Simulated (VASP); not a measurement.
# Pr2B (P6_3/mmc) in VASP: relaxation of cell and atoms with PBE

Aim: the relaxation of cell and atoms of Pr2B with PBE.

Everything below comes from runs of VASP 6.6.1. Logs are shortened: lines on timing, memory, paths and dates and some standing lists are left out, and cuts for length are marked.

### 1 The cell of the first run

The structure is hexagonal, space group P6_3/mmc (No. 194). Conventional cell: a = 4.929 Å, b = 4.929 Å, c = 6.038 Å, α = 90.00°, β = 90.00°, γ = 120.00°. Within 3.7 Å of Pr (site symmetry -6m2) lie 5 B at 2.85 to 3.02 Å and 6 Pr at 3.22 Å. Within 4.0 Å of Pr (site symmetry -3m) lie 8 Pr at 3.02 to 3.22 Å and 6 B at 3.22 Å. Within 3.7 Å of B (site symmetry -6m2) lie 11 Pr at 2.85 to 3.22 Å.

The cell was generated, and may not be a known phase.

### 2 Relaxation of cell and atoms, PBE

Contents of INCAR:

```
PREC = Accurate
ENCUT = 500
EDIFF = 1E-7
ISMEAR = 0
SIGMA = 0.2
LREAL = False
LASPH = True
NELM = 200
ALGO = Normal
ISIF = 3
LWAVE = False
LCHARG = False
GGA = PE
IBRION = 2
NSW = 36
EDIFFG = -0.08
GGA_COMPAT = False
NELMIN = 4
LMAXMIX = 6
```

Contents of KPOINTS:

```
regular mesh
0
Gamma
  4 4 3
```

Contents of POSCAR:

```
Pr2B
1.0
    4.9290286000      0.0000000000      0.0000000000
   -2.4645143000      4.2686639800      0.0000000000
    0.0000000000      0.0000000000      6.0381392900
Pr B
4 2
Direct
    0.3333333300      0.6666666700      0.7500000000
    0.6666666700      0.3333333300      0.2500000000
    0.0000000000      0.0000000000      0.0000000000
    0.0000000000      0.0000000000      0.5000000000
    0.3333333300      0.6666666700      0.2500000000
    0.6666666700      0.3333333300      0.7500000000
```

Potentials or basis: VASP PAW PBE potentials, release 64 (Pr_3, B), 4f in core.

Command:

```bash
$ cat potpaw_PBE.64/Pr_3/POTCAR potpaw_PBE.64/B/POTCAR > POTCAR
$ mpirun -np 1 vasp_std > vasp.out
```

OUTCAR:

```text
PREC = Accurate
   ENCUT = 500
   EDIFF = 1E-7
   ISMEAR = 0
   LREAL = False
   LASPH = True
   NELM = 200
   ISIF = 3
   GGA = PE
   IBRION = 2
   NSW = 36
   EDIFFG = -0.08
   NELMIN = 4

 ion  position               nearest neighbor table
   1  0.333  0.667  0.750-   6 2.85   6 2.85   6 2.85   5 3.02   5 3.02   3 3.22   4 3.22   4 3.22
                             3 3.22   4 3.22   3 3.22
   2  0.667  0.333  0.250-   5 2.85   5 2.85   5 2.85   6 3.02   6 3.02   3 3.22   4 3.22   3 3.22
                             4 3.22   3 3.22   4 3.22
   3  0.000  0.000  0.000-   4 3.02   4 3.02   1 3.22   2 3.22   1 3.22   2 3.22   2 3.22   1 3.22

   4  0.000  0.000  0.500-   3 3.02   3 3.02   1 3.22   2 3.22   1 3.22   2 3.22   2 3.22   1 3.22

   5  0.333  0.667  0.250-   2 2.85   2 2.85   2 2.85   1 3.02   1 3.02
   6  0.667  0.333  0.750-   1 2.85   1 2.85   1 2.85   2 3.02   2 3.02

  LATTYP: Found a hexagonal cell.
 ALAT       =     4.9290286000
 C/A-ratio  =     1.2250160792

  Lattice vectors:

 A1 = (   4.9290286000,   0.0000000000,   0.0000000000)
 A2 = (  -2.4645143000,   4.2686639800,   0.0000000000)
 A3 = (   0.0000000000,   0.0000000000,   6.0381392900)

Analysis of symmetry for initial positions (statically):
=====================================================================
 Subroutine PRICEL returns:
 Original cell was already a primitive cell.

 Routine SETGRP: Setting up the symmetry group for a
 hexagonal supercell.

 Subroutine GETGRP returns: Found 24 space group operations
 (whereof 12 operations were pure point group operations)
 out of a pool of 24 trial point group operations.

The static configuration has the point symmetry D_3d.
 The point group associated with its full space group is D_6h.

Analysis of symmetry for dynamics (positions and initial velocities):
=====================================================================
 Subroutine PRICEL returns:
 Original cell was already a primitive cell.

 Routine SETGRP: Setting up the symmetry group for a
 hexagonal supercell.

 Subroutine GETGRP returns: Found 24 space group operations
 (whereof 12 operations were pure point group operations)
 out of a pool of 24 trial point group operations.

The dynamic configuration has the point symmetry D_3d.
 The point group associated with its full space group is D_6h.

 Subroutine INISYM returns: Found 24 space group operations
 (whereof 12 operations are pure point group operations),
 and found     1 'primitive' translations

[... 77 lines left out ...]
   ISTART =      0    job   : 0-new  1-cont  2-samecut
   ICHARG =      2    charge: 1-file 2-atom 10-const
   ISPIN  =      1    spin polarized calculation?
   LNONCOLLINEAR =      F non collinear calculations
   LSORBIT =      F    spin-orbit coupling
   LASPH  =      T    aspherical Exc in radial PAW
   ENCUT  =  500.0 eV  36.75 Ry    6.06 a.u.   8.99  8.99 11.01*2*pi/ulx,y,z
   NELM   =    200;   NELMIN=  4; NELMDL= -5     # of ELM steps
   EDIFF  = 0.1E-06   stopping-criterion for ELM
   LREAL  =      F    real-space projection
   EDIFFG = -.8E-01   stopping-criterion for IOM
   NSW    =     36    number of steps for IOM
   IBRION =      2    ionic relax: 0-MD 1-quasi-New 2-CG
   NFREE  =      1    steps in history (QN), initial steepest desc. (CG)
   ISIF   =      3    stress and relaxation
   ISYM   =      2    0-nonsym 1-usesym 2-fastsym
   POTIM  = 0.5000    time-step for ionic-motion
   TEBEG  =    0.0;   TEEND  =   0.0 temperature during run
   PSTRESS=    0.0 pullay stress
   NELECT =      50.0000    total number of electrons
   NUPDOWN=      -1.0000    fix difference up-down
   EMIN   =  10.00;   EMAX   =-10.00  energy-range for DOS
   EFERMI =   0.00;   METHOD = LEGACY
   ISMEAR =     0;   SIGMA  =   0.20  broadening in eV -4-tet -1-fermi 0-gaus
   EFERMI_NEDOS =   21; number of points for ismear=-14 and -15
   IALGO  =     38    algorithm
   IMIX   =      4    mixing-type and parameters
     AMIX     =   0.40;   BMIX     =  1.00
     AMIX_MAG =   1.60;   BMIX_MAG =  1.00
  volume/ion in A,a.u.               =      21.17       142.89
  Fermi-wavevector in a.u.,A,eV,Ry     =   1.199718  2.267139 19.583198  1.439324
  Thomas-Fermi vector in A             =   2.335574
   LORBIT       =      0    0 simple, 1 ext, 2 COOP (PROOUT), +10 PAW based schemes
   GGA     = PE    functional components
   LHFCALC =     F    Hartree Fock is set to
   AEXX    =    0.0000 exact exchange contribution
   IVDW    =     0    specifies the selected vdW correction
   LEPSILON=     F    determine dielectric tensor
   LRPA    =     F    only Hartree local field effects (RPA)
 conjugate gradient relaxation of ions
 non-spin polarized calculation
 Gauss-broadening in eV      SIGMA  =   0.20
  energy-cutoff  :      500.00
  volume of cell :      127.04
 maximum number of plane-waves:      3232
 NGX is ok and might be reduce to    36

--------------------------------------- Ionic step        1  -------------------------------------------

 number of electron      50.0000000 magnetization

 Free energy of the ion-electron system (eV)
  ---------------------------------------------------
  ext. energy  EPLUGINS =         0.00000000
  ---------------------------------------------------
  free energy    TOTEN  =       -29.49410475 eV

  energy without entropy =      -29.38649472  energy(sigma->0) =      -29.44029974

------------------------ aborting loop because EDIFF is reached ----------------------------------------

  FORCE on cell =-STRESS in cart. coord.  units (eV):
  Direction    XX          YY          ZZ          XY          YZ          ZX
  --------------------------------------------------------------------------------------
  -------------------------------------------------------------------------------------
  Total        2.9034878      2.9034878      8.8024850     -0.0000000     -0.0000000      0.0000000
  in kB       36.6162744     36.6162743    111.0093199     -0.0000000     -0.0000000      0.0000000
  external PRESSURE =      61.4139562 kB  Pullay stress =       0.0000000 kB
[... 187 lines left out ...]
--------------------------------------- Ionic step        6  -------------------------------------------

 number of electron      50.0000000 magnetization

 Free energy of the ion-electron system (eV)
  ---------------------------------------------------
  ext. energy  EPLUGINS =         0.00000000
  ---------------------------------------------------
  free energy    TOTEN  =       -29.97699029 eV

  energy without entropy =      -29.83992322  energy(sigma->0) =      -29.90845675

 E-fermi :   4.3802     XC(G=0): -10.4222

 val. band max:        4.3774974073   @ k =   0.2500   0.0000   0.0000
 cond. band min:       4.4744817346   @ k =   0.5000   0.0000   0.0000
 fundamental gap:      0.0969843273
 Fermi energy:         4.3802481201

 k-point     1 :       0.0000    0.0000    0.0000
  band No.  band energies     occupation
      1     -32.1723      2.00000
      2     -31.9632      2.00000
      3     -31.5696      2.00000
      4     -31.4629      2.00000
      5     -14.6056      2.00000
      6     -14.5477      2.00000
[... 286 lines left out ...]
  FREE ENERGIE OF THE ION-ELECTRON SYSTEM (eV)
  ---------------------------------------------------
  free  energy   TOTEN  =       -29.9769902903 eV

  energy  without entropy=      -29.8399232164  energy(sigma->0) =      -29.90845675

 reached required accuracy - stopping structural energy minimisation
```

OSZICAR:

```text
N       E                     dE             d eps       ncg     rms          rms(c)
DAV:   1     0.407144820298E+03    0.40714E+03   -0.23934E+04   480   0.153E+03
DAV:   2     0.137654689955E+01   -0.40577E+03   -0.39792E+03   542   0.371E+02
DAV:   3    -0.296116000037E+02   -0.30988E+02   -0.30222E+02   778   0.809E+01
[... 84 lines left out ...]
DAV:   6    -0.299769707038E+02   -0.72291E-03   -0.11449E-03   634   0.197E-01    0.291E-02
DAV:   7    -0.299769924820E+02   -0.21778E-04   -0.10486E-04   766   0.430E-02    0.137E-02
DAV:   8    -0.299769916881E+02    0.79387E-06   -0.74147E-06   640   0.137E-02    0.441E-03
DAV:   9    -0.299769902260E+02    0.14621E-05   -0.99561E-07   600   0.651E-03    0.476E-04
DAV:  10    -0.299769902903E+02   -0.64328E-07   -0.46821E-08   324   0.105E-03
   6 F= -.29976990E+02 E0= -.29908457E+02  d E =-.438971E-02
```

CONTCAR:

```text
Pr2B
   1.00000000000000
     4.8349276333712359   -0.0000000000000000   -0.0000000000000000
    -2.4174638166856179    4.1871701526106637   -0.0000000000000000
    -0.0000000000000000   -0.0000000000000000    6.9360077632646409
  Pr              B
     4     2
Direct
     0.3333333300000021    0.6666666699999979    0.7500000000000000
     0.6666666699999979    0.3333333300000021    0.2500000000000000
     0.0000000000000000    1.0000000000000000    0.0000000000000000
     0.0000000000000000    1.0000000000000000    0.5000000000000000
     0.3333333300000021    0.6666666699999979    0.2500000000000000
     0.6666666699999979    0.3333333300000021    0.7500000000000000

  0.00000000E+00  0.00000000E+00  0.00000000E+00
  0.00000000E+00  0.00000000E+00  0.00000000E+00
  0.00000000E+00  0.00000000E+00  0.00000000E+00
  0.00000000E+00  0.00000000E+00  0.00000000E+00
  0.00000000E+00  0.00000000E+00  0.00000000E+00
  0.00000000E+00  0.00000000E+00  0.00000000E+00
```

It took 3.1 min on 1 thread of Intel Xeon Platinum 8488C (Sapphire Rapids), shared host; peak memory 0.25 GiB.

What came out:

| Property | Result |
| --- | --- |
| Free energy | -29.9770 eV |
| Relaxed volume | 23.40 Å³/atom |
| Relaxed cell | a = 4.835 Å, b = 4.835 Å, c = 6.936 Å, α = 90.00°, β = 90.00°, γ = 120.00° |
| Space group after relaxing (to 0.1 Å) | P6_3/mmc (No. 194) |
| Energy gained by relaxing | 80.5 meV/atom |
| Ionic steps | 6 |
| Pressure after relaxing | -0.2 GPa |
| Band gap on the k mesh | zero (bands 25 and 26 overlap by 1.09 eV) |

Stress tensor (GPa, compression positive):
```
-0.19  0.00  0.00
 0.00 -0.19  0.00
 0.00  0.00 -0.30
```

Step by step:
```
step  energy change (eV)  largest force (eV/Å)  pressure (GPa)  volume (Å³)
   1              0.0000                0.0000            6.14       127.04
   2             -0.3348                0.0000           -1.55       142.46
   3             -0.3362                0.0000           -1.19       141.50
   4             -0.4239                0.0000           -0.61       140.26
   5             -0.4785                0.0000            0.76       137.84
   6             -0.4829                0.0000           -0.23       140.42
```

Final structure:
```yaml
crystal:
  lattice:
    - [4.83493, 0.00000, 0.00000]
    - [-2.41746, 4.18717, 0.00000]
    - [0.00000, 0.00000, 6.93601]
  atoms:
    - { symbol: Pr, position: [0.33333, 0.66667, 0.75000] }
    - { symbol: Pr, position: [0.66667, 0.33333, 0.25000] }
    - { symbol: Pr, position: [0.00000, 0.00000, 0.00000] }
    - { symbol: Pr, position: [0.00000, 0.00000, 0.50000] }
    - { symbol: B, position: [0.33333, 0.66667, 0.25000] }
    - { symbol: B, position: [0.66667, 0.33333, 0.75000] }
```

Caveat: the k points lie up to 0.38 Å⁻¹ apart in the final cell, too coarse for converged energies and pressures of a metal; spin-orbit coupling is left out, which moves the levels of the heavy elements; the 4f electrons are frozen in the core, so they carry no moment and show no levels.

The gap in the log of VASP goes by the Fermi energy; the results here count the filled bands.